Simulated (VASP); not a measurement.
# Mn (Im-3m) in VASP: notebook, part 2 of 2

VASP 6.6.1. The steps go on from the part before.

## Step 4: Electric field gradients, PBE, collinear spin, ferromagnetic start (volume scaled by 0.975)

The input, INCAR:

```
SYSTEM = Mn
PREC = Accurate
ENCUT = 520
EDIFF = 1E-8
ISMEAR = -1
SIGMA = 0.03
LREAL = .FALSE.
LASPH = .TRUE.
NELM = 150
ALGO = Normal
ISIF = 2
LWAVE = .FALSE.
LCHARG = .FALSE.
ISPIN = 2
MAGMOM = 4
LORBIT = 11
LMAXMIX = 4
GGA = PE
LEFG = .TRUE.
NBANDS = 16
```

The input, KPOINTS:

```
Automatic mesh
0
G
  20 20 20
  0 0 0
```

The input, POSCAR:

```
Mn
1.0
   -1.3864450114      1.3864450114      1.3864450114
    1.3864450114     -1.3864450114      1.3864450114
    1.3864450114      1.3864450114     -1.3864450114
Mn
1
Direct
    0.0000000000      0.0000000000      0.0000000000
```

Potentials or basis: VASP PAW PBE potentials, release 64 (Mn_pv).

Started as:

```
cat potpaw_PBE.64/Mn_pv/POTCAR > POTCAR
mpirun -np 1 vasp_std > vasp.out
```

OUTCAR:

```text
SYSTEM = Mn
   PREC = Accurate
   ENCUT = 520
   EDIFF = 1E-8
   ISMEAR = -1
   LREAL = .FALSE.
   LASPH = .TRUE.
   NELM = 150
   ISIF = 2
   ISPIN = 2
   LORBIT = 11
   GGA = PE

 ion  position               nearest neighbor table
   1  0.000  0.000  0.000-

  LATTYP: Found a body centered cubic cell.
 ALAT       =     2.7728900228

  Lattice vectors:

 A1 = (  -1.3864450114,   1.3864450114,   1.3864450114)
 A2 = (   1.3864450114,  -1.3864450114,   1.3864450114)
 A3 = (   1.3864450114,   1.3864450114,  -1.3864450114)

Analysis of symmetry for initial positions (statically):
=====================================================================
 Subroutine PRICEL returns:
 Original cell was already a primitive cell.

 Routine SETGRP: Setting up the symmetry group for a
 body centered cubic supercell.

 Subroutine GETGRP returns: Found 48 space group operations
 (whereof 48 operations were pure point group operations)
 out of a pool of 48 trial point group operations.

The static configuration has the point symmetry O_h .

Analysis of symmetry for dynamics (positions and initial velocities):
=====================================================================
 Subroutine PRICEL returns:
 Original cell was already a primitive cell.

 Routine SETGRP: Setting up the symmetry group for a
 body centered cubic supercell.

 Subroutine GETGRP returns: Found 48 space group operations
 (whereof 48 operations were pure point group operations)
 out of a pool of 48 trial point group operations.

The dynamic configuration has the point symmetry O_h .

Analysis of structural, dynamic, and magnetic symmetry:
=====================================================================
 Subroutine PRICEL returns:
 Original cell was already a primitive cell.

 Routine SETGRP: Setting up the symmetry group for a
 body centered cubic supercell.

 Subroutine GETGRP returns: Found 48 space group operations
 (whereof 48 operations were pure point group operations)
 out of a pool of 48 trial point group operations.

The overall configuration has the point symmetry O_h .

 Subroutine INISYM returns: Found 48 space group operations
 (whereof 48 operations are pure point group operations),
 and found     1 'primitive' translations

----------------------------------------------------------------------------------------

                                     Primitive cell

  volume of cell :      10.6603

  direct lattice vectors                    reciprocal lattice vectors
    -1.386445011  1.386445011  1.386445011     0.000000000  0.360634570  0.360634570
     1.386445011 -1.386445011  1.386445011     0.360634570  0.000000000  0.360634570
     1.386445011  1.386445011 -1.386445011     0.360634570  0.360634570  0.000000000

  length of vectors
     2.401393202  2.401393202  2.401393202     0.510014299  0.510014299  0.510014299

  position of ions in fractional coordinates (direct lattice)
     0.000000000  0.000000000  0.000000000

  ion indices of the primitive-cell ions
   primitive index   ion index
                 1           1

[... 89 lines left out ...]
   IMIX   =      4    mixing-type and parameters
     AMIX     =   0.40;   BMIX     =  1.00
     AMIX_MAG =   1.60;   BMIX_MAG =  1.00
  volume/ion in A,a.u.               =      10.66        71.94
  Fermi-wavevector in a.u.,A,eV,Ry     =   1.749041  3.305208 41.622183  3.059144
  Thomas-Fermi vector in A             =   2.820031
   LORBIT       =     11    0 simple, 1 ext, 2 COOP (PROOUT), +10 PAW based schemes
   GGA     = PE    functional components
   LHFCALC =     F    Hartree Fock is set to
   AEXX    =    0.0000 exact exchange contribution
   IVDW    =     0    specifies the selected vdW correction
   LEPSILON=     F    determine dielectric tensor
   LRPA    =     F    only Hartree local field effects (RPA)
 spin polarized calculation
  energy-cutoff  :      520.00
  volume of cell :       10.66
 maximum number of plane-waves:       321
 NGX is ok and might be reduce to    18
   NGX =  9   NGY =  9   NGZ =  9

 number of electron      12.9999990 magnetization       0.8085305

 Free energy of the ion-electron system (eV)
  ---------------------------------------------------
  ext. energy  EPLUGINS =         0.00000000
  ---------------------------------------------------
  free energy    TOTEN  =        -8.84903944 eV

  energy without entropy =       -8.84282556  energy(sigma->0) =       -8.84593250

 E-fermi :  10.9106     XC(G=0): -14.0655

 val. band max:       10.9084053797   @ k =  -0.4500   0.4500   0.3500
 cond. band min:      10.9117688880   @ k =   0.5000   0.5000   0.3500
 fundamental gap:      0.0033635083
 Fermi energy:        10.9105705229

 spin component 1

 k-point     1 :       0.0000    0.0000    0.0000
  band No.  band energies     occupation
      1     -37.4369      1.00000
      2     -37.4369      1.00000
      3     -37.4369      1.00000
      4       2.2124      1.00000
      5       9.0536      1.00000
      6       9.0536      1.00000
[... 435 lines left out ...]
      5       8.0861      1.00000
      6       8.6353      1.00000
[... 8 lines left out ...]
     15      41.9667      0.00000
     16      43.4531      0.00000

 [... further k-points ...]

 spin component 2

 k-point     1 :       0.0000    0.0000    0.0000
  band No.  band energies     occupation
      1     -36.5168      1.00000
      2     -36.5168      1.00000
      3     -36.5168      1.00000
      4       2.3345      1.00000
      5       9.7294      1.00000
      6       9.7294      1.00000
[... 435 lines left out ...]
      5       8.7067      1.00000
      6       9.1952      1.00000
[... 8 lines left out ...]
     15      42.2756      0.00000
     16      43.9066      0.00000

 [... further k-points ...]
[... 5 lines left out ...]
  --------------------------------------------------------------------------------------
  -------------------------------------------------------------------------------------
  Total        0.4464116      0.4464116      0.4464116      0.0000000      0.0000000     -0.0000000
  in kB       67.0931431     67.0931431     67.0931431      0.0000000      0.0000000     -0.0000000
  external PRESSURE =      67.0931431 kB  Pullay stress =       0.0000000 kB

 VOLUME and BASIS-vectors are now :
 -----------------------------------------------------------------------------
  energy-cutoff  :      520.00
  volume of cell :       10.66
      direct lattice vectors                 reciprocal lattice vectors
    -1.386445011  1.386445011  1.386445011     0.000000000  0.360634570  0.360634570
     1.386445011 -1.386445011  1.386445011     0.360634570  0.000000000  0.360634570
     1.386445011  1.386445011 -1.386445011     0.360634570  0.360634570  0.000000000

 POSITION                                       TOTAL-FORCE (eV/Angst)
 -----------------------------------------------------------------------------------
      0.00000      0.00000      0.00000        -0.000000      0.000000     -0.000000
 -----------------------------------------------------------------------------------
    total drift:                                0.000000      0.000000      0.000000

  FREE ENERGIE OF THE ION-ELECTRON SYSTEM (eV)
  ---------------------------------------------------
  free  energy   TOTEN  =        -8.8490394351 eV

  energy  without entropy=       -8.8428255572  energy(sigma->0) =       -8.84593250

 Electric field gradients (V/A^2)
---------------------------------------------------------------------
 ion       V_xx      V_yy      V_zz      V_xy      V_xz      V_yz
---------------------------------------------------------------------
   1      -0.000    -0.000    -0.000    -0.006    -0.006    -0.006
---------------------------------------------------------------------

 Electric field gradients after diagonalization (V/A^2)
 (convention: |V_zz| > |V_xx| > |V_yy|)
----------------------------------------------------------------------
 ion       V_xx      V_yy      V_zz     asymmetry (V_yy - V_xx)/ V_zz
----------------------------------------------------------------------
   1       0.006     0.006    -0.012       0.000
----------------------------------------------------------------------

           NMR quadrupolar parameters

 Cq : quadrupolar parameter    Cq=e*Q*V_zz/h
 eta: asymmetry parameters     (V_yy - V_xx)/ V_zz
 Q  : nuclear electric quadrupole moment in mb (millibarn)
----------------------------------------------------------------------
 ion       Cq(MHz)       eta       Q (mb)
----------------------------------------------------------------------
   1      -0.000       0.000       1.000
----------------------------------------------------------------------

 total charge

# of ion       s       p       d       tot
------------------------------------------
    1        0.421   6.415   5.157  11.993

 magnetization (x)

# of ion       s       p       d       tot
------------------------------------------
    1       -0.004  -0.012   0.822   0.806
```

Wall time 37 s (1 thread of Intel Xeon 6975P-C (Granite Rapids), shared host); peak memory 0.18 GiB.

Results:

```yaml
Free_energy: -8.8490 eV
Pressure: 6.7 GPa
Net_moment: 0.81 μB per cell
Site_moments: Mn +0.81 μB
Valence_electrons_inside_the_program's_atomic_spheres: Mn 11.99
```

Caveat: without QUAD_EFG the Cq values of the log hold for a quadrupole moment of 1 mb, not for the nuclei; the moment fell far below its start of 4 μB, so a state of higher moment may lie lower in energy.
